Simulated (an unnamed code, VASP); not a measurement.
Two plane-wave programs on Si2F3

```xyz
5
Lattice="4.5943 0.0000 0.0000 -2.2971 3.9788 0.0000 0.0000 0.0000 2.5490" Properties=species:S:1:pos:R:3 pbc="T T T"
Si    0.0000    2.6525    1.2745
Si    2.2971    1.3263    1.2745
F     0.0000    2.6525    0.0000
F     2.2971    1.3263    0.0000
F     0.0000    0.0000    0.0000
```

Alike in both runs: task relaxation of cell and atoms; functional PBE; k mesh 6 × 6 × 6; occupations gaussian, width 0.1 eV; no spin polarisation.

|  | VASP | unnamed code |
| --- | --- | --- |
| version | VASP 6.6.1 | unnamed code |
| potentials or method | VASP PAW PBE potentials, release 64 (Si, F_h) | scalar-relativistic, plane waves, PAW |
| plane-wave cutoff (eV) | 1350 | 420 |
| valence electrons in the cell | 29 | 29 |

|  | VASP | unnamed code | unnamed code less VASP |
| --- | --- | --- | --- |
| gap on the k mesh at the Fermi level, each at its own relaxed structure (eV) | none | none | - |
| relaxed volume (Å³/atom) | 12.13 | 12.31 | +0.178 |
| relaxed length of the cell vector where the two differ most in proportion (Å) | 3.574 | 3.600 | +0.0263 |

A gap of «none» marks a metal or a gap that the smearing closes.

The k mesh is coarse, so the values compare programs but aren't converged. Noted on VASP's run: the volume moved by over 15 %.

How long it took:

- unnamed code: 61 s of wall time on 1 thread of an Intel Xeon at 2.5 GHz (Skylake/Cascade Lake), started by `dft run input.yaml --threads 1 --pin off --max-ram 2560MiB --backend cpu --events-out ev --progress --plain --runs-dir out`.

Each run was timed once on a host shared with other jobs, which can slow it. The unnamed code's time covers its whole relaxation, of 15 steps. The unnamed code was a development build.
